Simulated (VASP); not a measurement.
# NdAl2S (P4/mmm) in VASP: relaxation of cell and atoms with PBE

Aim: the relaxation of cell and atoms of NdAl2S with PBE.

Everything below comes from runs of VASP 6.6.1. Logs are shortened: lines on timing, memory, paths and dates and some standing lists are left out, and cuts for length are marked.

## 1. The cell of the first run

The structure is tetragonal, space group P4/mmm (No. 123). The conventional cell has a = 4.048 Å, b = 4.048 Å, c = 5.160 Å, α = 90.00°, β = 90.00°, γ = 90.00°. Nd (site symmetry 4/mmm) has 4 S at 2.86 Å and 8 Al at 3.28 Å within 3.8 Å. Within 3.8 Å of Al (site symmetry mmm) lie 4 Al at 2.86 Å and 4 Nd at 3.28 Å and 4 S at 3.28 Å. Within 3.8 Å of S (site symmetry 4/mmm) lie 4 Nd at 2.86 Å and 8 Al at 3.28 Å.

The cell was built from a structure type or drawn by symmetry, and may not be a known phase.

## 2. Relaxation of cell and atoms, PBE

The input, INCAR:

```
SYSTEM = NdAl2S
PREC = Accurate
ENCUT = 500
EDIFF = 1E-7
ISMEAR = 0
SIGMA = 0.1
LREAL = .FALSE.
LASPH = .TRUE.
NELM = 200
ALGO = Normal
ISIF = 3
LWAVE = .FALSE.
LCHARG = .FALSE.
GGA = PE
IBRION = 2
NSW = 100
EDIFFG = -0.01
GGA_COMPAT = .FALSE.
NELMIN = 4
LMAXMIX = 6
```

The input, KPOINTS:

```
regular mesh
0
G
  12 12 10
  0 0 0
```

The input, POSCAR:

```
NdAl2S
1.0
    4.0478820978      0.0000000000      0.0000000000
    0.0000000000      4.0478820978      0.0000000000
    0.0000000000      0.0000000000      5.1595321000
Nd Al S
1 2 1
Direct
    0.0000000000      0.0000000000      0.0000000000
    0.5000000000      0.0000000000      0.5000000000
    0.0000000000      0.5000000000      0.5000000000
    0.5000000000      0.5000000000      0.0000000000
```

Potentials or basis: VASP PAW PBE potentials, release 64 (Nd_3, Al, S), 4f in core.

Run with:

```bash
cat potpaw_PBE.64/Nd_3/POTCAR potpaw_PBE.64/Al/POTCAR potpaw_PBE.64/S/POTCAR > POTCAR
mpirun -np 1 vasp_std > vasp.out
```

OUTCAR:

```text
SYSTEM = NdAl2S
   PREC = Accurate
   ENCUT = 500
   EDIFF = 1E-7
   ISMEAR = 0
   LREAL = .FALSE.
   LASPH = .TRUE.
   NELM = 200
   ISIF = 3
   GGA = PE
   IBRION = 2
   NSW = 100
   EDIFFG = -0.01
   NELMIN = 4

 ion  position               nearest neighbor table
   1  0.000  0.000  0.000-   4 2.86   4 2.86   4 2.86   4 2.86   3 3.28   3 3.28   3 3.28   3 3.28
                             2 3.28   2 3.28   2 3.28   2 3.28
   2  0.500  0.000  0.500-   3 2.86   3 2.86   3 2.86   3 2.86   1 3.28   1 3.28   1 3.28   1 3.28

   3  0.000  0.500  0.500-   2 2.86   2 2.86   2 2.86   2 2.86   1 3.28   1 3.28   1 3.28   1 3.28

   4  0.500  0.500  0.000-   1 2.86   1 2.86   1 2.86   1 2.86

  LATTYP: Found a simple tetragonal cell.
 ALAT       =     4.0478820978
 C/A-ratio  =     1.2746250941

  Lattice vectors:

 A1 = (   4.0478820978,   0.0000000000,   0.0000000000)
 A2 = (   0.0000000000,   4.0478820978,   0.0000000000)
 A3 = (   0.0000000000,   0.0000000000,   5.1595321000)

Analysis of symmetry for initial positions (statically):
=====================================================================
 Subroutine PRICEL returns:
 Original cell was already a primitive cell.

 Routine SETGRP: Setting up the symmetry group for a
 simple tetragonal supercell.

 Subroutine GETGRP returns: Found 16 space group operations
 (whereof 16 operations were pure point group operations)
 out of a pool of 16 trial point group operations.

The static configuration has the point symmetry D_4h.

Analysis of symmetry for dynamics (positions and initial velocities):
=====================================================================
 Subroutine PRICEL returns:
 Original cell was already a primitive cell.

 Routine SETGRP: Setting up the symmetry group for a
 simple tetragonal supercell.

 Subroutine GETGRP returns: Found 16 space group operations
 (whereof 16 operations were pure point group operations)
 out of a pool of 16 trial point group operations.

The dynamic configuration has the point symmetry D_4h.

 Subroutine INISYM returns: Found 16 space group operations
 (whereof 16 operations are pure point group operations),
 and found     1 'primitive' translations

----------------------------------------------------------------------------------------

                                     Primitive cell

  volume of cell :      84.5407

  direct lattice vectors                    reciprocal lattice vectors
     4.047882098  0.000000000  0.000000000     0.247042768  0.000000000  0.000000000
     0.000000000  4.047882098  0.000000000     0.000000000  0.247042768  0.000000000
     0.000000000  0.000000000  5.159532100     0.000000000  0.000000000  0.193816025
[... 107 lines left out ...]
     AMIX     =   0.40;   BMIX     =  1.00
     AMIX_MAG =   1.60;   BMIX_MAG =  1.00
  volume/ion in A,a.u.               =      21.14       142.63
  Fermi-wavevector in a.u.,A,eV,Ry     =   1.060788  2.004599 15.310256  1.125272
  Thomas-Fermi vector in A             =   2.196182
   LORBIT       =      0    0 simple, 1 ext, 2 COOP (PROOUT), +10 PAW based schemes
   GGA     = PE    functional components
   LHFCALC =     F    Hartree Fock is set to
   AEXX    =    0.0000 exact exchange contribution
   IVDW    =     0    specifies the selected vdW correction
   LEPSILON=     F    determine dielectric tensor
   LRPA    =     F    only Hartree local field effects (RPA)
 conjugate gradient relaxation of ions
 non-spin polarized calculation
 Gauss-broadening in eV      SIGMA  =   0.10
  energy-cutoff  :      500.00
  volume of cell :       84.54
 maximum number of plane-waves:      2187
 NGX is ok and might be reduce to    30
   NGX = 15   NGY = 15   NGZ = 19

--------------------------------------- Ionic step        1  -------------------------------------------

 number of electron      22.9999998 magnetization

 Free energy of the ion-electron system (eV)
  ---------------------------------------------------
  ext. energy  EPLUGINS =         0.00000000
  ---------------------------------------------------
  free energy    TOTEN  =       -18.47468657 eV

  energy without entropy =      -18.45978465  energy(sigma->0) =      -18.46723561

------------------------ aborting loop because EDIFF is reached ----------------------------------------

  FORCE on cell =-STRESS in cart. coord.  units (eV):
  Direction    XX          YY          ZZ          XY          YZ          ZX
  --------------------------------------------------------------------------------------
  -------------------------------------------------------------------------------------
  Total       -0.1722025     -0.1722025      0.7897652      0.0000000      0.0000000      0.0000000
  in kB       -3.2635029     -3.2635029     14.9672683      0.0000000      0.0000000      0.0000000
  external PRESSURE =       2.8134209 kB  Pullay stress =       0.0000000 kB
[... 63 lines left out ...]
--------------------------------------- Ionic step        3  -------------------------------------------

 number of electron      22.9999999 magnetization

 E-fermi :   5.7657     XC(G=0): -10.0212

 val. band max:        5.7533064812   @ k =   0.2500   0.0833   0.0000
 cond. band min:       5.7709215417   @ k =   0.0833   0.0000   0.2000
 fundamental gap:      0.0176150604
 Fermi energy:         5.7657006866

 k-point     1 :       0.0000    0.0000    0.0000
  band No.  band energies     occupation
      1     -32.1513      2.00000
      2     -13.3629      2.00000
      3     -13.2879      2.00000
      4     -13.2879      2.00000
      5      -7.7128      2.00000
      6      -1.6730      2.00000
      7       1.4565      2.00000
      8       2.9840      2.00000
      9       2.9840      2.00000
     10       3.9285      2.00000
     11       6.5723      0.00000
     12       6.5723      0.00000
     13       7.2997      0.00000
     14       7.2997      0.00000
[... 642 lines left out ...]
--------------------------------------- Ionic step        9  -------------------------------------------

 number of electron      23.0000002 magnetization

 Free energy of the ion-electron system (eV)
  ---------------------------------------------------
  ext. energy  EPLUGINS =         0.00000000
  ---------------------------------------------------
  free energy    TOTEN  =       -18.60464348 eV

  energy without entropy =      -18.59184662  energy(sigma->0) =      -18.59824505

 E-fermi :   5.2125     XC(G=0):  -9.7643

 val. band max:        5.2086676231   @ k =   0.3333   0.3333   0.1000
 cond. band min:       5.2153782506   @ k =   0.2500   0.0833   0.4000
 fundamental gap:      0.0067106274
 Fermi energy:         5.2124828132

 k-point     1 :       0.0000    0.0000    0.0000
  band No.  band energies     occupation
      1     -32.7123      2.00000
      2     -13.9010      2.00000
      3     -13.8137      2.00000
      4     -13.8137      2.00000
      5      -8.0797      2.00000
      6      -2.4057      2.00000
      7       1.0650      2.00000
      8       2.8044      2.00000
      9       2.8044      2.00000
     10       3.8566      2.00000
     11       6.0364      0.00000
     12       6.0364      0.00000
     13       7.1448      0.00000
     14       7.1448      0.00000
[... 446 lines left out ...]
  FREE ENERGIE OF THE ION-ELECTRON SYSTEM (eV)
  ---------------------------------------------------
  free  energy   TOTEN  =       -18.6046434781 eV

  energy  without entropy=      -18.5918466232  energy(sigma->0) =      -18.59824505

 reached required accuracy - stopping structural energy minimisation
```

Wall time 12 min (1 thread of AMD EPYC 9R45 (Zen 5), shared host); peak memory 0.34 GiB.

Results:

| Property | Result |
| --- | --- |
| Free energy | -18.6046 eV |
| Relaxed volume | 22.79 Å³/atom |
| Relaxed cell | a = 3.938 Å, b = 3.938 Å, c = 5.880 Å, α = 90.00°, β = 90.00°, γ = 90.00° |
| Space group after relaxing (to 0.1 Å) | P4/mmm (No. 123) |
| Energy gained by relaxing | 32.5 meV/atom |
| Ionic steps | 9 |
| Pressure after relaxing | 0.0 GPa |
| Band gap on the k mesh | zero (an odd number of electrons rules out a gap without spin polarisation) |

Step by step:
```
step  energy change (eV)  largest force (eV/Å)  pressure (GPa)  volume (Å³)
   1              0.0000                0.0000            0.28        84.54
   2             -0.0087                0.0000            0.22        84.99
   3             -0.0403                0.0000            0.08        86.31
   4             -0.1040                0.0000            0.22        88.79
   5             -0.0659                0.0000            1.84        93.13
   6             -0.1286                0.0000            0.55        90.54
   7             -0.1288                0.0000            0.51        90.39
   8             -0.1100                0.0000           -1.97        94.54
   9             -0.1300                0.0000            0.00        91.18
```

Final structure:
```xyz
4
Lattice="3.9379 0.0000 0.0000 0.0000 3.9379 0.0000 0.0000 0.0000 5.8797" Properties=species:S:1:pos:R:3 pbc="T T T"
Nd    0.0000    0.0000    0.0000
Al    1.9689    0.0000    2.9399
Al    0.0000    1.9689    2.9399
S     1.9689    1.9689    0.0000
```

Levels at points of the mesh, in eV from the Fermi level:
| k point | band 8 | band 9 | band 10 | band 11 | band 12 | band 13 | band 14 | band 15 |
| --- | --- | --- | --- | --- | --- | --- | --- | --- |
| (0.00, 0.00, 0.00) | -2.41 | -2.41 | -1.36 | 0.82 | 0.82 | 1.93 | 1.93 | 2.10 |
| (0.50, 0.00, 0.00) | -4.47 | -4.25 | -4.20 | 0.20 | 1.95 | 2.61 | 2.69 | 3.09 |
| (0.50, 0.50, 0.00) | -3.36 | -2.98 | -2.35 | -2.03 | -2.03 | -1.06 | -1.06 | 3.96 |
| (0.00, 0.00, 0.50) | -2.34 | -2.34 | -2.19 | -1.12 | -0.13 | -0.13 | 1.60 | 2.12 |
| (0.50, 0.00, 0.50) | -5.30 | -4.18 | -1.76 | -0.43 | 0.70 | 1.40 | 2.48 | 2.64 |
| (0.50, 0.50, 0.50) | -3.93 | -3.16 | -3.16 | -2.71 | -0.38 | 0.96 | 2.24 | 2.24 |

Caveat: spin-orbit coupling is left out, which moves the levels of the heavy elements; the 4f electrons are frozen in the core, so they carry no moment and show no levels; the run has no spin polarisation. Spin polarisation is off, so any magnetic state and its effect on volume and gap are missing.
